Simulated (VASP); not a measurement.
# AcC (P6_3mc) in VASP: a series of runs

AcC is run at these levels: PBEsol; tasks: single point, relaxation of shape and atoms at fixed volume.

Program: VASP 6.6.1. These are calculated values, not measurements. Logs are shortened: lines on timing, memory, paths and dates and some standing lists are left out, and cuts for length are marked.

### 1 The cell of the first run

The typed cell holds 4 atoms: a = 4.369 Å, b = 4.369 Å, c = 5.924 Å, α = 90.00°, β = 90.00°, γ = 120.00°.

### 2 Single point, PBEsol

INCAR reads:

```
SYSTEM = AcC
ALGO     = Normal         ! electronic algorithm
EDIFF    = 1E-6           ! SCF threshold, eV
ENCUT    = 520            ! plane-wave cutoff, eV
GGA      = PS             ! functional
ISIF     = 2              ! what is computed and relaxed
ISMEAR   = 0              ! smearing method
LASPH    = .True.         ! aspherical terms in the spheres
LCHARG   = .False.        ! write CHGCAR
LREAL    = .False.        ! projectors in reciprocal space
LWAVE    = .False.        ! write WAVECAR
NBANDS   = 23             ! bands
NELM     = 100            ! most SCF steps
PREC     = Accurate       ! precision mode
SIGMA    = 0.05           ! smearing width, eV
```

KPOINTS reads:

```
k-points
0
Gamma
  8 8 6
  0 0 0
```

POSCAR reads:

```
AcC
1.0
    4.3685744093      0.0000000000      0.0000000000
   -2.1842872046      3.7832964168      0.0000000000
    0.0000000000      0.0000000000      5.9240592896
Ac C
2 2
Direct
    0.6666666667      0.3333333333      0.0625394424
    0.3333333333      0.6666666667      0.5625394424
    0.6666666667      0.3333333333      0.5626605576
    0.3333333333      0.6666666667      0.0626605576
```

Potentials or basis: VASP PAW PBE potentials, release 64 (Ac, C).

On the command line:

```
$ cat potpaw_PBE.64/Ac/POTCAR potpaw_PBE.64/C/POTCAR > POTCAR
$ mpirun -np 1 vasp_std > vasp.out
```

OUTCAR:

```text
SYSTEM = AcC
   EDIFF = 1E-6
   ENCUT = 520
   GGA = PS
   ISIF = 2
   ISMEAR = 0
   LASPH = .True.
   LREAL = .False.
   NELM = 100
   PREC = Accurate

 ion  position               nearest neighbor table
   1  0.667  0.333  0.063-   4 2.52   4 2.52   4 2.52
   2  0.333  0.667  0.563-   3 2.52   3 2.52   3 2.52
   3  0.667  0.333  0.563-   2 2.52   2 2.52   2 2.52
   4  0.333  0.667  0.063-   1 2.52   1 2.52   1 2.52

  LATTYP: Found a hexagonal cell.
 ALAT       =     4.3685744093
 C/A-ratio  =     1.3560623523

  Lattice vectors:

 A1 = (   4.3685744093,   0.0000000000,   0.0000000000)
 A2 = (  -2.1842872046,   3.7832964168,   0.0000000000)
 A3 = (   0.0000000000,   0.0000000000,   5.9240592896)

Analysis of symmetry for initial positions (statically):
=====================================================================
 Subroutine PRICEL returns:
 Original cell was already a primitive cell.

 Routine SETGRP: Setting up the symmetry group for a
 hexagonal supercell.

 Subroutine GETGRP returns: Found 12 space group operations
 (whereof  6 operations were pure point group operations)
 out of a pool of 24 trial point group operations.

The static configuration has the point symmetry C_3v.
 The point group associated with its full space group is C_6v.

Analysis of symmetry for dynamics (positions and initial velocities):
=====================================================================
 Subroutine PRICEL returns:
 Original cell was already a primitive cell.

 Routine SETGRP: Setting up the symmetry group for a
 hexagonal supercell.

 Subroutine GETGRP returns: Found 12 space group operations
 (whereof  6 operations were pure point group operations)
 out of a pool of 24 trial point group operations.

The dynamic configuration has the point symmetry C_3v.
 The point group associated with its full space group is C_6v.

 Subroutine INISYM returns: Found 12 space group operations
 (whereof  6 operations are pure point group operations),
 and found     1 'primitive' translations

----------------------------------------------------------------------------------------

                                     Primitive cell

  volume of cell :      97.9106

  direct lattice vectors                    reciprocal lattice vectors
     4.368574409  0.000000000  0.000000000     0.228907627  0.132159880  0.000000000
    -2.184287205  3.783296417  0.000000000     0.000000000  0.264319760  0.000000000
     0.000000000  0.000000000  5.924059290     0.000000000  0.000000000  0.168803172

  length of vectors
     4.368574409  4.368574409  5.924059290     0.264319760  0.264319760  0.168803172

  position of ions in fractional coordinates (direct lattice)
     0.666666667  0.333333333  0.062539442
     0.333333333  0.666666667  0.562539442
     0.666666667  0.333333333  0.562660558
     0.333333333  0.666666667  0.062660558

  ion indices of the primitive-cell ions
   primitive index   ion index
                 1           1
                 2           2
                 3           3
                 4           4

----------------------------------------------------------------------------------------

 KPOINTS: k-points

Automatic generation of k-mesh.
 Grid dimensions read from file:
 generate k-points for:    8    8    6

 Generating k-lattice:

  Cartesian coordinates                     Fractional coordinates (reciprocal lattice)
     0.028613453  0.016519985  0.000000000     0.125000000  0.000000000  0.000000000
     0.000000000  0.033039970  0.000000000     0.000000000  0.125000000  0.000000000
     0.000000000  0.000000000  0.028133862     0.000000000  0.000000000  0.166666667

  Length of vectors
     0.033039970  0.033039970  0.028133862

  Shift w.r.t. Gamma in fractional coordinates (k-lattice)
     0.000000000  0.000000000  0.000000000

 Subroutine IBZKPT returns following result:
 ===========================================

 Found     40 irreducible k-points:

 Following reciprocal coordinates:
            Coordinates               Weight
  0.000000  0.000000  0.000000      1.000000
  0.125000 -0.000000  0.000000      6.000000
  0.250000 -0.000000  0.000000      6.000000
  0.375000 -0.000000  0.000000      6.000000
  0.500000 -0.000000  0.000000      3.000000
  0.125000  0.125000  0.000000      6.000000
[... 16 lines left out ...]
  0.250000 -0.000000  0.333333     12.000000
  0.375000 -0.000000  0.333333     12.000000
 [... further k-points ...]
   k-points           NKPTS =     40   k-points in BZ     NKDIM =     40   number of bands    NBANDS=     23
   number of dos      NEDOS =    301   number of ions     NIONS =      4
   total plane-waves  NPLWV =  49152
   dimension x,y,z NGX =    32 NGY =   32 NGZ =   48
   dimension x,y,z NGXF=    64 NGYF=   64 NGZF=   96
   ions per type =               2   2
   NGX,Y,Z   is equivalent  to a cutoff of  12.18, 12.18, 13.47 a.u.
   NGXF,Y,Z  is equivalent  to a cutoff of  24.36, 24.36, 26.94 a.u.
 SYSTEM =  AcC
   PREC   = accura    normal or accurate (medium, high low for compatibility)
   ISTART =      0    job   : 0-new  1-cont  2-samecut
   ICHARG =      2    charge: 1-file 2-atom 10-const
   ISPIN  =      1    spin polarized calculation?
   LNONCOLLINEAR =      F non collinear calculations
   LSORBIT =      F    spin-orbit coupling
   LASPH  =      T    aspherical Exc in radial PAW
   ENCUT  =  520.0 eV  38.22 Ry    6.18 a.u.   8.12  8.12 11.01*2*pi/ulx,y,z
   NELM   =    100;   NELMIN=  2; NELMDL= -5     # of ELM steps
   EDIFF  = 0.1E-05   stopping-criterion for ELM
   LREAL  =      F    real-space projection
   EDIFFG = 0.1E-04   stopping-criterion for IOM
   NSW    =      0    number of steps for IOM
   IBRION =     -1    ionic relax: 0-MD 1-quasi-New 2-CG
   NFREE  =      0    steps in history (QN), initial steepest desc. (CG)
   ISIF   =      2    stress and relaxation
   ISYM   =      2    0-nonsym 1-usesym 2-fastsym
   POTIM  = 0.5000    time-step for ionic-motion
   TEBEG  =    0.0;   TEEND  =   0.0 temperature during run
   PSTRESS=    0.0 pullay stress
   NELECT =      30.0000    total number of electrons
   NUPDOWN=      -1.0000    fix difference up-down
   EMIN   =  10.00;   EMAX   =-10.00  energy-range for DOS
[... 5 lines left out ...]
     AMIX     =   0.40;   BMIX     =  1.00
     AMIX_MAG =   1.60;   BMIX_MAG =  1.00
  volume/ion in A,a.u.               =      24.48       165.18
  Fermi-wavevector in a.u.,A,eV,Ry     =   1.103669  2.085632 16.573049  1.218085
  Thomas-Fermi vector in A             =   2.240130
   LORBIT       =      0    0 simple, 1 ext, 2 COOP (PROOUT), +10 PAW based schemes
   GGA     = PS    functional components
   LHFCALC =     F    Hartree Fock is set to
   AEXX    =    0.0000 exact exchange contribution
   IVDW    =     0    specifies the selected vdW correction
   LEPSILON=     F    determine dielectric tensor
   LRPA    =     F    only Hartree local field effects (RPA)
 non-spin polarized calculation
 Gauss-broadening in eV      SIGMA  =   0.05
  energy-cutoff  :      520.00
  volume of cell :       97.91
 maximum number of plane-waves:      2658
   NGX = 17   NGY = 17   NGZ = 23

 number of electron      30.0000000 magnetization

 Free energy of the ion-electron system (eV)
  ---------------------------------------------------
  ext. energy  EPLUGINS =         0.00000000
  ---------------------------------------------------
  free energy    TOTEN  =       -25.89472788 eV

  energy without entropy =      -25.89123924  energy(sigma->0) =      -25.89298356

 E-fermi :   5.4394     XC(G=0):  -9.9564

 val. band max:        5.4088850165   @ k =   0.2500  -0.0000   0.0000
 cond. band min:       5.4453336030   @ k =   0.0000   0.0000   0.1667
 fundamental gap:      0.0364485865
 Fermi energy:         5.4393938923

 k-point     1 :       0.0000    0.0000    0.0000
  band No.  band energies     occupation
      1     -28.4269      2.00000
      2     -28.2822      2.00000
      3      -9.1413      2.00000
      4      -8.3866      2.00000
      5      -8.3866      2.00000
      6      -8.0023      2.00000
[... 15 lines left out ...]
     22       9.9216      0.00000
     23       9.9216      0.00000

 k-point     2 :       0.1250   -0.0000    0.0000
  band No.  band energies     occupation
      1     -28.4181      2.00000
      2     -28.2831      2.00000
      3      -9.0851      2.00000
      4      -8.5637      2.00000
      5      -8.4335      2.00000
      6      -8.2160      2.00000
[... 15 lines left out ...]
     22       9.7554      0.00000
     23      10.2714      0.00000

 k-point     3 :       0.2500   -0.0000    0.0000
  band No.  band energies     occupation
      1     -28.3951      2.00000
      2     -28.2870      2.00000
      3      -8.9392      2.00000
      4      -8.9290      2.00000
      5      -8.6402      2.00000
      6      -8.5378      2.00000
[... 15 lines left out ...]
     22      10.3258      0.00000
     23      10.9710      0.00000

 k-point     4 :       0.3750   -0.0000    0.0000
  band No.  band energies     occupation
      1     -28.3670      2.00000
      2     -28.2958      2.00000
      3      -9.2643      2.00000
      4      -8.9831      2.00000
      5      -8.7173      2.00000
      6      -8.6333      2.00000
[... 15 lines left out ...]
     22      10.7834      0.00000
     23      10.9152      0.00000

 k-point     5 :       0.5000   -0.0000    0.0000
  band No.  band energies     occupation
      1     -28.3514      2.00000
      2     -28.3034      2.00000
      3      -9.3881      2.00000
      4      -9.1090      2.00000
      5      -8.6709      2.00000
      6      -8.5853      2.00000
[... 15 lines left out ...]
     22      10.3708      0.00000
     23      10.4012      0.00000

 k-point     6 :       0.1250    0.1250    0.0000
  band No.  band energies     occupation
      1     -28.4022      2.00000
      2     -28.2855      2.00000
      3      -8.9786      2.00000
      4      -8.8031      2.00000
      5      -8.6165      2.00000
      6      -8.4356      2.00000
[... 15 lines left out ...]
     22      10.2038      0.00000
     23      10.8998      0.00000

 k-point     7 :       0.2500    0.1250    0.0000
  band No.  band energies     occupation
      1     -28.3761      2.00000
      2     -28.2923      2.00000
      3      -9.1095      2.00000
      4      -8.9143      2.00000
      5      -8.7897      2.00000
      6      -8.6219      2.00000
[... 353 lines left out ...]
     22      10.5770      0.00000
     23      10.7956      0.00000

 k-point    21 :       0.0000    0.0000    0.3333
  band No.  band energies     occupation
      1     -28.3912      2.00000
      2     -28.3189      2.00000
      3      -8.8630      2.00000
      4      -8.2931      2.00000
      5      -8.2931      2.00000
      6      -8.1201      2.00000
[... 15 lines left out ...]
     22      10.7219      0.00000
     23      10.8144      0.00000

 k-point    22 :       0.1250   -0.0000    0.3333
  band No.  band energies     occupation
      1     -28.3848      2.00000
      2     -28.3172      2.00000
      3      -8.9521      2.00000
      4      -8.5134      2.00000
      5      -8.3320      2.00000
      6      -8.3222      2.00000
[... 15 lines left out ...]
     22      10.6887      0.00000
     23      10.8476      0.00000

 k-point    23 :       0.2500   -0.0000    0.3333
  band No.  band energies     occupation
      1     -28.3682      2.00000
      2     -28.3142      2.00000
      3      -9.2108      2.00000
      4      -8.9703      2.00000
      5      -8.4207      2.00000
      6      -8.2999      2.00000
[... 15 lines left out ...]
     22      10.7097      0.00000
     23      11.1305      0.00000

 k-point    24 :       0.3750   -0.0000    0.3333
  band No.  band energies     occupation
      1     -28.3491      2.00000
      2     -28.3136      2.00000
      3      -9.4736      2.00000
      4      -9.3132      2.00000
      5      -8.5039      2.00000
      6      -8.2306      2.00000
[... 15 lines left out ...]
     22      10.7225      0.00000
     23      11.1213      0.00000

 [... further k-points ...]

------------------------ aborting loop because EDIFF is reached ----------------------------------------

  FORCE on cell =-STRESS in cart. coord.  units (eV):
  Direction    XX          YY          ZZ          XY          YZ          ZX
  --------------------------------------------------------------------------------------
  -------------------------------------------------------------------------------------
  Total        0.7654897      0.7654897      0.7108035      0.0000000     -0.0000000     -0.0000000
  in kB       12.5262318     12.5262318     11.6313635      0.0000000     -0.0000000     -0.0000000
  external PRESSURE =      12.2279423 kB  Pullay stress =       0.0000000 kB

 VOLUME and BASIS-vectors are now :
 -----------------------------------------------------------------------------
  energy-cutoff  :      520.00
  volume of cell :       97.91
      direct lattice vectors                 reciprocal lattice vectors
     4.368574409  0.000000000  0.000000000     0.228907627  0.132159880  0.000000000
    -2.184287205  3.783296417  0.000000000     0.000000000  0.264319760  0.000000000
     0.000000000  0.000000000  5.924059290     0.000000000  0.000000000  0.168803172

 POSITION                                       TOTAL-FORCE (eV/Angst)
 -----------------------------------------------------------------------------------
      2.18429      1.26110      0.37049        -0.000000      0.000000      0.001840
     -0.00000      2.52220      3.33252         0.000000     -0.000000      0.001840
      2.18429      1.26110      3.33323         0.000000      0.000000     -0.001840
     -0.00000      2.52220      0.37120         0.000000      0.000000     -0.001840
 -----------------------------------------------------------------------------------
    total drift:                                0.000000     -0.000000      0.000004

  FREE ENERGIE OF THE ION-ELECTRON SYSTEM (eV)
  ---------------------------------------------------
  free  energy   TOTEN  =       -25.8947278774 eV

  energy  without entropy=      -25.8912392424  energy(sigma->0) =      -25.89298356
```

Run time: 75 s. Hardware: 1 thread of Intel Xeon Platinum 8259CL at 2.50GHz (Skylake/Cascade Lake), shared host; peak memory 0.27 GiB.

Results:

| Quantity | Value |
| --- | --- |
| Free energy | -25.8947 eV |
| Pressure | 1.2 GPa |
| Band gap on the k mesh | zero (bands 15 and 16 overlap by 1.94 eV) |

Stress tensor (GPa, compression positive):
```
1.25 0.00 0.00
0.00 1.25 0.00
0.00 0.00 1.16
```

Caveat: the PAW data sets were made with another functional, which shifts forces and pressure a little; spin-orbit coupling is left out, which moves the levels of the heavy elements.

(Part 1 of 2 ends here.)

The gap in the log of VASP goes by the Fermi energy; the results here count the filled bands.